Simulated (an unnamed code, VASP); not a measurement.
## One calculation of Ti2C, two programs

```
Ti C
1.0
     1.51988    0.87750    4.74871
    -1.51988    0.87750    4.74871
     0.00000   -1.75500    4.74871
Ti C
2 1
Direct
  0.75450 0.75450 0.75450
  0.24550 0.24550 0.24550
  0.50000 0.50000 0.50000
```

Alike in both runs: task single point; functional PBEsol; k mesh 10 × 10 × 10; occupations fermi-dirac, width 0.05 eV; no spin polarisation.

|  | VASP | unnamed code |
| --- | --- | --- |
| version | VASP 6.6.1 | unnamed code |
| potentials or method | VASP PAW PBE potentials, release 64 (Ti_sv, C) | unnamed-code PAW |
| plane-wave cutoff (eV) | 520 | 420 |
| valence electrons in the cell | 28 | 28 |

```tsv
	VASP	unnamed code	unnamed code less VASP
gap on the k mesh at the Fermi level (eV)	none	none	-
pressure (GPa)	3.4	3.2	-0.14
traceless stress, the component that is largest in VASP (GPa)	0.21	0.23	+0.026
rms of the force components (eV/Å)	0.140	0.128	-0.0126
```

VASP's potentials were made for PBE, not for PBEsol. Atom by atom the forces differ by 0.013 eV/Å (rms over components). A gap of «none» marks a metal or a gap that the smearing closes.

How long it took:

- unnamed code: 2.7 s of wall time on 1 thread of an Intel Xeon at 2.3 GHz, started by `dft run input.yaml --threads 1 --pin off --max-ram 3584MiB --backend cpu --events-out ev --progress --plain --runs-dir out`.

Each run was timed once on a host shared with other jobs, which can slow it. A time includes anything else that the run computed. The unnamed code was a development build. These times show the scale of the cost.
